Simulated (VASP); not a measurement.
Here is a VASP 6.6.1 calculation.

The input INCAR:

```
PREC     = Accurate       # precision mode
ENCUT    = 500            # plane-wave cutoff, eV
EDIFF    = 1E-7           # SCF threshold, eV
ISMEAR   = 0              # smearing method
SIGMA    = 0.1            # smearing width, eV
LREAL    = False          # projectors in reciprocal space
LASPH    = True           # aspherical terms in the spheres
NELM     = 200            # most SCF steps
ALGO     = Normal         # electronic algorithm
ISIF     = 3              # what is computed and relaxed
LWAVE    = False          # write WAVECAR
LCHARG   = False          # write CHGCAR
GGA      = PE             # functional
IBRION   = 2              # ionic algorithm
NSW      = 100            # ionic steps
EDIFFG   = -0.01          # ionic threshold
GGA_COMPAT= False        
NELMIN   = 4            
LMAXMIX  = 6              # l up to which the mixer works
```

File KPOINTS:

```
regular mesh
0
Gamma
  12 12 12
```

Contents of POSCAR:

```
HoTeI
1.0
    5.1467984817     -0.0000000029      0.0000000000
   -2.5733992383      4.4572582348      0.0000000000
    0.0000000000      0.0000000000      4.1213345438
Ho Te I
1 1 1
Direct
    0.3333333333      0.6666666667      0.5000000000
    0.6666666667      0.3333333333      0.0000000000
    0.0000000000      0.0000000000      0.5000000000
```

Potentials or basis: VASP PAW PBE potentials, release 64 (Ho_3, Te, I), 4f in core.

The run is started by

```sh
$ cat potpaw_PBE.64/Ho_3/POTCAR potpaw_PBE.64/Te/POTCAR potpaw_PBE.64/I/POTCAR > POTCAR
$ mpirun -np 1 vasp_std > vasp.out
```

Predict the relaxed volume.

31.57 Å³/atom.

Predict the space group after relaxing (to 0.1 Å).

P-6m2 (No. 187).

What does it give for the relaxed cell?

a = 5.151 Å, b = 5.151 Å, c = 4.122 Å, α = 90.00°, β = 90.00°, γ = 120.00°.

Final structure:
```cif
data_structure
_symmetry_space_group_name_H-M 'P 1'
_symmetry_Int_Tables_number 1
_cell_length_a 5.1509
_cell_length_b 5.1509
_cell_length_c 4.1223
_cell_angle_alpha 90.000
_cell_angle_beta 90.000
_cell_angle_gamma 120.000
_cell_volume 94.72
loop_
_atom_site_label
_atom_site_type_symbol
_atom_site_fract_x
_atom_site_fract_y
_atom_site_fract_z
_atom_site_occupancy
Ho1 Ho 0.33333 0.66667 0.50000 1
Te1 Te 0.66667 0.33333 0.00000 1
I1 I 0.00000 0.00000 0.50000 1
```

Caveat: spin-orbit coupling is left out, which moves the levels of the heavy elements; the 4f electrons are frozen in the core, so they carry no moment and show no levels; the run has no spin polarisation. Spin polarisation is off, so any magnetic state and its effect on volume and gap are missing.

Run time: the PBE cell relaxation behind this (3 atoms in its input) took 2.8 min (wall time) on one MPI rank of AMD EPYC 9R45 (Zen 5). The host was shared with other jobs.
